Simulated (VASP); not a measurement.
# GaSe5 (P-62m) in VASP: further runs

The runs below take GaSe5 through single point, with PBE.

Program: VASP 6.6.1. These are calculated values, not measurements. Logs are shortened: lines on timing, memory, paths and dates and some standing lists are left out, and cuts for length are marked.

**1. The cell of the first run**

Symmetry: P-62m, No. 189, hexagonal system. Conventional cell: a = 6.501 Å, b = 6.501 Å, c = 3.639 Å, α = 90.00°, β = 90.00°, γ = 120.00°. Within 3.8 Å of Ga (site symmetry -62m) lie 12 Se at 2.72 to 3.75 Å and 2 Ga at 3.64 Å. Within 3.7 Å of Se (site symmetry m2m) lie 2 Ga at 2.72 Å and 8 Se at 2.89 to 3.64 Å. Within 3.8 Å of Se (site symmetry -6) lie 11 Se at 2.89 to 3.75 Å and 3 Ga at 3.75 Å.

The cell was generated, and may not be a known phase.

**2. Single point, PBE**

File INCAR:

```
SYSTEM = GaSe5
PREC = Accurate
ENCUT = 520
EDIFF = 1E-6
ISMEAR = 0
SIGMA = 0.1
LREAL = .False.
LASPH = .True.
NELM = 100
ALGO = Normal
ISIF = 2
LWAVE = .False.
LCHARG = .False.
GGA = PE
NBANDS = 30
```

File KPOINTS:

```
regular mesh
0
Gamma
  3 3 4
  0 0 0
```

File POSCAR:

```
GaSe5
1.0
    6.5005897584      0.0000000000      0.0000000000
   -3.2502948792      5.6296758703      0.0000000000
    0.0000000000      0.0000000000      3.6394522207
Ga Se
1 5
Direct
    0.0000000000      0.0000000000      0.5000000000
    0.6885751138      0.0000000000      0.0000000000
    0.0000000000      0.6885751138      0.0000000000
    0.3114248862      0.3114248862      0.0000000000
    0.3333333333      0.6666666667      0.5000000000
    0.6666666667      0.3333333333      0.5000000000
```

Potentials or basis: VASP PAW PBE potentials, release 64 (Ga_d, Se).

Run with:

```sh
$ cat potpaw_PBE.64/Ga_d/POTCAR potpaw_PBE.64/Se/POTCAR > POTCAR
$ mpirun -np 1 vasp_std > vasp.out
```

OUTCAR:

```text
SYSTEM = GaSe5
   PREC = Accurate
   ENCUT = 520
   EDIFF = 1E-6
   ISMEAR = 0
   LREAL = .False.
   LASPH = .True.
   NELM = 100
   ISIF = 2
   GGA = PE

 ion  position               nearest neighbor table
   1  0.000  0.000  0.500-   3 2.72   4 2.72   3 2.72   4 2.72   2 2.72   2 2.72
   2  0.689  0.000  0.000-   1 2.72   1 2.72
   3  0.000  0.689  0.000-   1 2.72   1 2.72
   4  0.311  0.311  0.000-   1 2.72   1 2.72
   5  0.333  0.667  0.500-
   6  0.667  0.333  0.500-

  LATTYP: Found a hexagonal cell.
 ALAT       =     6.5005897584
 C/A-ratio  =     0.5598649286

  Lattice vectors:

 A1 = (   6.5005897584,   0.0000000000,   0.0000000000)
 A2 = (  -3.2502948792,   5.6296758703,   0.0000000000)
 A3 = (   0.0000000000,   0.0000000000,   3.6394522207)

Analysis of symmetry for initial positions (statically):
=====================================================================
 Subroutine PRICEL returns:
 Original cell was already a primitive cell.

 Routine SETGRP: Setting up the symmetry group for a
 hexagonal supercell.

 Subroutine GETGRP returns: Found 12 space group operations
 (whereof 12 operations were pure point group operations)
 out of a pool of 24 trial point group operations.

The static configuration has the point symmetry D_3h.

Analysis of symmetry for dynamics (positions and initial velocities):
=====================================================================
 Subroutine PRICEL returns:
 Original cell was already a primitive cell.

 Routine SETGRP: Setting up the symmetry group for a
 hexagonal supercell.

 Subroutine GETGRP returns: Found 12 space group operations
 (whereof 12 operations were pure point group operations)
 out of a pool of 24 trial point group operations.

The dynamic configuration has the point symmetry D_3h.

 Subroutine INISYM returns: Found 12 space group operations
 (whereof 12 operations are pure point group operations),
 and found     1 'primitive' translations

----------------------------------------------------------------------------------------

                                     Primitive cell

  volume of cell :     133.1902

  direct lattice vectors                    reciprocal lattice vectors
     6.500589758  0.000000000  0.000000000     0.153832196  0.088815060  0.000000000
    -3.250294879  5.629675870  0.000000000     0.000000000  0.177630120  0.000000000
     0.000000000  0.000000000  3.639452221     0.000000000  0.000000000  0.274766624

  length of vectors
     6.500589758  6.500589758  3.639452221     0.177630120  0.177630120  0.274766624

  position of ions in fractional coordinates (direct lattice)
     0.000000000  0.000000000  0.500000000
     0.688575114  0.000000000  0.000000000
     0.000000000  0.688575114  0.000000000
     0.311424886  0.311424886  0.000000000
     0.333333333  0.666666667  0.500000000
     0.666666667  0.333333333  0.500000000

  ion indices of the primitive-cell ions
   primitive index   ion index
                 1           1
                 2           2
                 3           3
                 4           4
                 5           5
                 6           6

----------------------------------------------------------------------------------------

 KPOINTS: regular mesh

Automatic generation of k-mesh.
 Grid dimensions read from file:
 generate k-points for:    3    3    4

 Generating k-lattice:

  Cartesian coordinates                     Fractional coordinates (reciprocal lattice)
     0.051277399  0.029605020  0.000000000     0.333333333  0.000000000  0.000000000
     0.000000000  0.059210040  0.000000000     0.000000000  0.333333333  0.000000000
     0.000000000  0.000000000  0.068691656     0.000000000  0.000000000  0.250000000

  Length of vectors
     0.059210040  0.059210040  0.068691656

  Shift w.r.t. Gamma in fractional coordinates (k-lattice)
     0.000000000  0.000000000  0.000000000

 Subroutine IBZKPT returns following result:
 ===========================================

 Found      9 irreducible k-points:

 Following reciprocal coordinates:
            Coordinates               Weight
  0.000000  0.000000  0.000000      1.000000
  0.333333 -0.000000  0.000000      6.000000
  0.333333  0.333333  0.000000      2.000000
  0.000000  0.000000  0.250000      2.000000
  0.333333 -0.000000  0.250000     12.000000
  0.333333  0.333333  0.250000      4.000000
  0.000000  0.000000  0.500000      1.000000
  0.333333 -0.000000  0.500000      6.000000
  0.333333  0.333333  0.500000      2.000000
   k-points           NKPTS =      9   k-points in BZ     NKDIM =      9   number of bands    NBANDS=     30
   number of dos      NEDOS =    301   number of ions     NIONS =      6
   total plane-waves  NPLWV =  64512
   dimension x,y,z NGX =    48 NGY =   48 NGZ =   28
   dimension x,y,z NGXF=    96 NGYF=   96 NGZF=   56
   ions per type =               1   5
   NGX,Y,Z   is equivalent  to a cutoff of  12.28, 12.28, 12.79 a.u.
   NGXF,Y,Z  is equivalent  to a cutoff of  24.55, 24.55, 25.58 a.u.
 SYSTEM =  GaSe5
   PREC   = accura    normal or accurate (medium, high low for compatibility)
   ISTART =      0    job   : 0-new  1-cont  2-samecut
   ICHARG =      2    charge: 1-file 2-atom 10-const
   ISPIN  =      1    spin polarized calculation?
   LNONCOLLINEAR =      F non collinear calculations
   LSORBIT =      F    spin-orbit coupling
   LASPH  =      T    aspherical Exc in radial PAW
   ENCUT  =  520.0 eV  38.22 Ry    6.18 a.u.  12.09 12.09  6.77*2*pi/ulx,y,z
   NELM   =    100;   NELMIN=  2; NELMDL= -5     # of ELM steps
   EDIFF  = 0.1E-05   stopping-criterion for ELM
   LREAL  =      F    real-space projection
[... 7 lines left out ...]
   TEBEG  =    0.0;   TEEND  =   0.0 temperature during run
   PSTRESS=    0.0 pullay stress
   NELECT =      43.0000    total number of electrons
   NUPDOWN=      -1.0000    fix difference up-down
   EMIN   =  10.00;   EMAX   =-10.00  energy-range for DOS
   EFERMI =   0.00;   METHOD = LEGACY
   ISMEAR =     0;   SIGMA  =   0.10  broadening in eV -4-tet -1-fermi 0-gaus
   EFERMI_NEDOS =   21; number of points for ismear=-14 and -15
   IALGO  =     38    algorithm
   IMIX   =      4    mixing-type and parameters
     AMIX     =   0.40;   BMIX     =  1.00
     AMIX_MAG =   1.60;   BMIX_MAG =  1.00
  volume/ion in A,a.u.               =      22.20       149.80
  Fermi-wavevector in a.u.,A,eV,Ry     =   1.123070  2.122295 17.160849  1.261287
  Thomas-Fermi vector in A             =   2.259734
   LORBIT       =      0    0 simple, 1 ext, 2 COOP (PROOUT), +10 PAW based schemes
   GGA     = PE    functional components
   LHFCALC =     F    Hartree Fock is set to
   AEXX    =    0.0000 exact exchange contribution
   IVDW    =     0    specifies the selected vdW correction
   LEPSILON=     F    determine dielectric tensor
   LRPA    =     F    only Hartree local field effects (RPA)
 non-spin polarized calculation
 Gauss-broadening in eV      SIGMA  =   0.10
  energy-cutoff  :      520.00
  volume of cell :      133.19
 maximum number of plane-waves:      3602
   NGX = 25   NGY = 25   NGZ = 13

 number of electron      42.9999988 magnetization

 Free energy of the ion-electron system (eV)
  ---------------------------------------------------
  ext. energy  EPLUGINS =         0.00000000
  ---------------------------------------------------
  free energy    TOTEN  =       -19.14488848 eV

  energy without entropy =      -19.12794027  energy(sigma->0) =      -19.13641438

 E-fermi :   4.5932     XC(G=0): -10.0237

 val. band max:        4.5816762980   @ k =   0.3333  -0.0000   0.5000
 cond. band min:       4.8010210565   @ k =   0.3333  -0.0000   0.2500
 fundamental gap:      0.2193447585
 Fermi energy:         4.5931727728

 k-point     1 :       0.0000    0.0000    0.0000
  band No.  band energies     occupation
      1     -10.9462      2.00000
      2     -10.3388      2.00000
      3     -10.3388      2.00000
      4     -10.3009      2.00000
      5     -10.2905      2.00000
      6     -10.2905      2.00000
[... 22 lines left out ...]
     29       9.1890      0.00000
     30      11.0872      0.00000

 k-point     2 :       0.3333   -0.0000    0.0000
  band No.  band energies     occupation
      1     -10.6405      2.00000
      2     -10.3590      2.00000
      3     -10.3289      2.00000
      4     -10.2906      2.00000
      5     -10.2905      2.00000
      6     -10.2740      2.00000
[... 22 lines left out ...]
     29       9.6382      0.00000
     30      10.2284      0.00000

 k-point     3 :       0.3333    0.3333    0.0000
  band No.  band energies     occupation
      1     -10.4044      2.00000
      2     -10.4044      2.00000
      3     -10.3233      2.00000
      4     -10.2906      2.00000
      5     -10.2906      2.00000
      6     -10.0031      2.00000
[... 22 lines left out ...]
     29       9.7970      0.00000
     30       9.9284      0.00000

 k-point     4 :       0.0000    0.0000    0.2500
  band No.  band energies     occupation
      1     -10.4003      2.00000
      2     -10.3625      2.00000
      3     -10.3625      2.00000
      4     -10.3039      2.00000
      5     -10.3039      2.00000
      6     -10.2656      2.00000
[... 22 lines left out ...]
     29      10.4724      0.00000
     30      11.5688      0.00000

 k-point     5 :       0.3333   -0.0000    0.2500
  band No.  band energies     occupation
      1     -10.4081      2.00000
      2     -10.3708      2.00000
      3     -10.3058      2.00000
      4     -10.3037      2.00000
      5     -10.2795      2.00000
      6     -10.0073      2.00000
[... 22 lines left out ...]
     29       9.8786      0.00000
     30      11.8461      0.00000

 k-point     6 :       0.3333    0.3333    0.2500
  band No.  band energies     occupation
      1     -10.3904      2.00000
      2     -10.3904      2.00000
      3     -10.3050      2.00000
      4     -10.3050      2.00000
      5     -10.2779      2.00000
      6      -9.5264      2.00000
[... 22 lines left out ...]
     29       9.5025      0.00000
     30      11.7284      0.00000

 k-point     7 :       0.0000    0.0000    0.5000
  band No.  band energies     occupation
      1     -10.3951      2.00000
      2     -10.3951      2.00000
      3     -10.3024      2.00000
      4     -10.3024      2.00000
      5     -10.2419      2.00000
      6      -9.0763      2.00000
[... 22 lines left out ...]
     29      11.3088      0.00000
     30      12.5711      0.00000

 k-point     8 :       0.3333   -0.0000    0.5000
  band No.  band energies     occupation
      1     -10.4046      2.00000
      2     -10.3974      2.00000
      3     -10.3038      2.00000
      4     -10.3023      2.00000
      5     -10.2404      2.00000
      6      -8.8194      2.00000
[... 22 lines left out ...]
     29       9.8688      0.00000
     30      11.6664      0.00000

 k-point     9 :       0.3333    0.3333    0.5000
  band No.  band energies     occupation
      1     -10.4037      2.00000
      2     -10.4037      2.00000
      3     -10.3034      2.00000
      4     -10.3034      2.00000
      5     -10.2397      2.00000
      6      -8.5842      2.00000
[... 22 lines left out ...]
     29       8.8357      0.00000
     30      12.9348      0.00000

------------------------ aborting loop because EDIFF is reached ----------------------------------------

  FORCE on cell =-STRESS in cart. coord.  units (eV):
  Direction    XX          YY          ZZ          XY          YZ          ZX
  --------------------------------------------------------------------------------------
  -------------------------------------------------------------------------------------
  Total        0.0964765      0.0964765     -0.0972283      0.0000000      0.0000000      0.0000000
  in kB        1.1605400      1.1605400     -1.1695831      0.0000000      0.0000000      0.0000000
  external PRESSURE =       0.3838323 kB  Pullay stress =       0.0000000 kB

 VOLUME and BASIS-vectors are now :
 -----------------------------------------------------------------------------
  energy-cutoff  :      520.00
  volume of cell :      133.19
      direct lattice vectors                 reciprocal lattice vectors
     6.500589758  0.000000000  0.000000000     0.153832196  0.088815060  0.000000000
    -3.250294879  5.629675870  0.000000000     0.000000000  0.177630120  0.000000000
     0.000000000  0.000000000  3.639452221     0.000000000  0.000000000  0.274766624

 POSITION                                       TOTAL-FORCE (eV/Angst)
 -----------------------------------------------------------------------------------
      0.00000      0.00000      1.81973         0.000000      0.000000      0.000000
      4.47614      0.00000      0.00000         0.005863      0.000000      0.000000
     -2.23807      3.87645      0.00000        -0.002931      0.005077      0.000000
      1.01222      1.75322      0.00000        -0.002931     -0.005077      0.000000
     -0.00000      3.75312      1.81973         0.000000      0.000000      0.000000
      3.25029      1.87656      1.81973         0.000000      0.000000      0.000000
 -----------------------------------------------------------------------------------
    total drift:                               -0.000002     -0.000003      0.000000

  FREE ENERGIE OF THE ION-ELECTRON SYSTEM (eV)
  ---------------------------------------------------
  free  energy   TOTEN  =       -19.1448884797 eV

  energy  without entropy=      -19.1279402732  energy(sigma->0) =      -19.13641438
```

It took 46 s on 1 thread of Intel Xeon Platinum 8488C (Sapphire Rapids), shared host; peak memory 0.25 GiB.

Results:

```yaml
Free_energy: -19.1449 eV
Pressure: 0.0 GPa
Largest_force: 0.006 eV/Å
Band_gap_on_the_k_mesh: zero (an odd number of electrons rules out a gap without spin polarisation)
```

Forces in eV/Å, atoms in the order of the input:
```
Ga   0.000  0.000  0.000
Se   0.006  0.000  0.000
Se  -0.003  0.005  0.000
Se  -0.003 -0.005  0.000
Se   0.000  0.000  0.000
Se   0.000  0.000  0.000
```

Stress tensor (GPa, compression positive):
```
 0.12  0.00  0.00
 0.00  0.12  0.00
 0.00  0.00 -0.12
```

Caveat: the k points lie up to 0.43 Å⁻¹ apart, too coarse for converged energies and pressures of a metal; an odd number of electrons without spin polarisation forces a metal; a magnetic or distorted state may lie lower.

(Continued in part 2 of 2.)

The gap in the log of VASP goes by the Fermi energy; the results here count the filled bands.